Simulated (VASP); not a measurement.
Write the native input for VASP 6.6.1 that does the following.

- Task: single point
- Functional: PBE
- Potentials or basis: VASP PAW PBE potentials, release 64 (Ba_sv, Os)
- Cutoff: 600 eV
- k mesh: 8 × 8 × 8
- Occupations: gaussian, width 0.05 eV
- Spin: no spin polarisation
- Dipole correction: no
- Further INCAR settings: ALGO = Normal; EDIFF = 1e-06; NBANDS = 16

The structure of BaOs lies in POSCAR:

```
BaOs
1.0
    3.8129973689      0.0000000000      0.0000000000
    0.0000000000      3.8129973689      0.0000000000
    0.0000000000      0.0000000000      3.8129973689
Ba Os
1 1
Direct
    0.0000000000      0.0000000000      0.0000000000
    0.5000000000      0.5000000000      0.5000000000
```

These files were run (other wordings do the same):

INCAR

```
PREC = Accurate
ENCUT = 600
EDIFF = 1E-6
ISMEAR = 0
SIGMA = 0.05
LREAL = False
LASPH = True
NELM = 120
ALGO = Normal
ISIF = 2
LWAVE = False
LCHARG = True
GGA = PE
LELF = True
LVHAR = True
NBANDS = 16
GGA_COMPAT = False
```

KPOINTS

```
regular mesh
0
Gamma
  8 8 8
```

Potentials or basis: VASP PAW PBE potentials, release 64 (Ba_sv, Os).

Command:

```console
$ cat potpaw_PBE.64/Ba_sv/POTCAR potpaw_PBE.64/Os/POTCAR > POTCAR
$ mpirun -np 1 vasp_std > vasp.out
```

It gave:

The pressure is -1.5 GPa and the band gap on the k mesh is zero (bands 9 and 10 overlap by 1.11 eV).

Caveat: spin-orbit coupling is left out, which moves the levels of the heavy elements.

Run time: 38 s on 1 thread of Intel Xeon 8481C (shared host), peak memory 0.19 GiB.
